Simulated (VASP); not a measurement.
# Bi (Im-3m) in VASP: further runs, part 2 of 2

VASP 6.6.1.

## (4) Single point, PBEsol

The input, INCAR:

```
PREC = Accurate
ENCUT = 500
EDIFF = 1E-6
ISMEAR = 1
SIGMA = 0.2
LREAL = F
LASPH = T
NELM = 120
ALGO = Normal
ISIF = 2
LWAVE = F
LCHARG = F
GGA = PS
NBANDS = 14
GGA_COMPAT = F
```

The input, KPOINTS:

```
Automatic mesh
0
Gamma
  16 16 16
```

The input, POSCAR:

```
Bi
1.0
   -1.8275809718      1.8275809718      1.8275809718
    1.8275809718     -1.8275809718      1.8275809718
    1.8275809718      1.8275809718     -1.8275809718
Bi
1
Direct
    0.0000000000      0.0000000000      0.0000000000
```

Potentials or basis: VASP PAW PBE potentials, release 64 (Bi_d).

Command:

```console
$ cat potpaw_PBE.64/Bi_d/POTCAR > POTCAR
$ mpirun -np 1 vasp_std > vasp.out
```

OUTCAR:

```text
PREC = Accurate
   ENCUT = 500
   EDIFF = 1E-6
   ISMEAR = 1
   LREAL = F
   LASPH = T
   NELM = 120
   ISIF = 2
   GGA = PS

 ion  position               nearest neighbor table
   1  0.000  0.000  0.000-

  LATTYP: Found a body centered cubic cell.
 ALAT       =     3.6551619436

  Lattice vectors:

 A1 = (  -1.8275809718,   1.8275809718,   1.8275809718)
 A2 = (   1.8275809718,  -1.8275809718,   1.8275809718)
 A3 = (   1.8275809718,   1.8275809718,  -1.8275809718)

Analysis of symmetry for initial positions (statically):
=====================================================================
 Subroutine PRICEL returns:
 Original cell was already a primitive cell.

 Routine SETGRP: Setting up the symmetry group for a
 body centered cubic supercell.

 Subroutine GETGRP returns: Found 48 space group operations
 (whereof 48 operations were pure point group operations)
 out of a pool of 48 trial point group operations.

The static configuration has the point symmetry O_h .

Analysis of symmetry for dynamics (positions and initial velocities):
=====================================================================
 Subroutine PRICEL returns:
 Original cell was already a primitive cell.

 Routine SETGRP: Setting up the symmetry group for a
 body centered cubic supercell.

 Subroutine GETGRP returns: Found 48 space group operations
 (whereof 48 operations were pure point group operations)
 out of a pool of 48 trial point group operations.

The dynamic configuration has the point symmetry O_h .

 Subroutine INISYM returns: Found 48 space group operations
 (whereof 48 operations are pure point group operations),
 and found     1 'primitive' translations

----------------------------------------------------------------------------------------

                                     Primitive cell

[... 108 lines left out ...]
     AMIX_MAG =   1.60;   BMIX_MAG =  1.00
  volume/ion in A,a.u.               =      24.42       164.77
  Fermi-wavevector in a.u.,A,eV,Ry     =   1.391688  2.629909 26.351712  1.936796
  Thomas-Fermi vector in A             =   2.515503
   LORBIT       =      0    0 simple, 1 ext, 2 COOP (PROOUT), +10 PAW based schemes
   GGA     = PS    functional components
   LHFCALC =     F    Hartree Fock is set to
   AEXX    =    0.0000 exact exchange contribution
   IVDW    =     0    specifies the selected vdW correction
   LEPSILON=     F    determine dielectric tensor
   LRPA    =     F    only Hartree local field effects (RPA)
 non-spin polarized calculation
 Methfessel and Paxton  Order N= 1 SIGMA  =   0.20
  energy-cutoff  :      500.00
  volume of cell :       24.42
 maximum number of plane-waves:       637
   NGX = 11   NGY = 11   NGZ = 11

 number of electron      15.0000007 magnetization

 Free energy of the ion-electron system (eV)
  ---------------------------------------------------
  ext. energy  EPLUGINS =         0.00000000
  ---------------------------------------------------
  free energy    TOTEN  =        -3.93105693 eV

  energy without entropy =       -3.93061906  energy(sigma->0) =       -3.93091097

 E-fermi :  11.0749     XC(G=0): -11.6493

 val. band max:       11.0666569480   @ k =   0.3125   0.1875   0.1250
 cond. band min:      11.0805792114   @ k =   0.3125   0.1250   0.0625
 fundamental gap:      0.0139222635
 Fermi energy:        11.0748642989

 k-point     1 :       0.0000    0.0000    0.0000
  band No.  band energies     occupation
      1     -12.1095      2.00000
      2     -12.1095      2.00000
      3     -12.1095      2.00000
      4     -11.8291      2.00000
      5     -11.8291      2.00000
      6      -4.3822      2.00000
      7      18.2592      0.00000
      8      18.2592      0.00000
      9      18.2592      0.00000
     10      21.5545      0.00000
     11      21.5545      0.00000
     12      21.5545      0.00000
     13      23.8924      0.00000
     14      24.6062      0.00000
[... 377 lines left out ...]
      1     -12.1493      2.00000
      2     -12.0405      2.00000
      3     -11.8732      2.00000
      4     -11.8570      2.00000
      5     -11.7610      2.00000
      6      -1.0303      2.00000
      7       7.6767      2.00000
      8      10.8185      2.06998
      9      14.6839     -0.00000
     10      20.3428      0.00000
     11      21.5030      0.00000
     12      24.1570      0.00000
     13      26.5507      0.00000
     14      26.8426      0.00000

 [... further k-points ...]
[... 5 lines left out ...]
  --------------------------------------------------------------------------------------
  -------------------------------------------------------------------------------------
  Total        3.0707639      3.0707639      3.0707639      0.0000000      0.0000000      0.0000000
  in kB      201.4963273    201.4963273    201.4963273      0.0000000      0.0000000      0.0000000
  external PRESSURE =     201.4963273 kB  Pullay stress =       0.0000000 kB

 VOLUME and BASIS-vectors are now :
 -----------------------------------------------------------------------------
  energy-cutoff  :      500.00
  volume of cell :       24.42
      direct lattice vectors                 reciprocal lattice vectors
    -1.827580972  1.827580972  1.827580972     0.000000000  0.273585689  0.273585689
     1.827580972 -1.827580972  1.827580972     0.273585689  0.000000000  0.273585689
     1.827580972  1.827580972 -1.827580972     0.273585689  0.273585689  0.000000000

 POSITION                                       TOTAL-FORCE (eV/Angst)
 -----------------------------------------------------------------------------------
      0.00000      0.00000      0.00000        -0.000000      0.000000      0.000000
 -----------------------------------------------------------------------------------
    total drift:                                0.000000      0.000000      0.000000

  FREE ENERGIE OF THE ION-ELECTRON SYSTEM (eV)
  ---------------------------------------------------
  free  energy   TOTEN  =        -3.9310569268 eV

  energy  without entropy=       -3.9306190605  energy(sigma->0) =       -3.93091097
```

Run time: 24 s. Hardware: 1 thread of Intel Xeon 8481C, shared host; peak memory 0.16 GiB.

What came out:

```yaml
Free_energy: -3.9311 eV
Pressure: 20.1 GPa
Band_gap_on_the_k_mesh: zero (an odd number of electrons rules out a gap without spin polarisation)
```

Caveat: the cell stands under pressure; the PAW data sets were made with another functional, which shifts forces and pressure a little; spin-orbit coupling is left out, which moves the levels of the heavy elements.
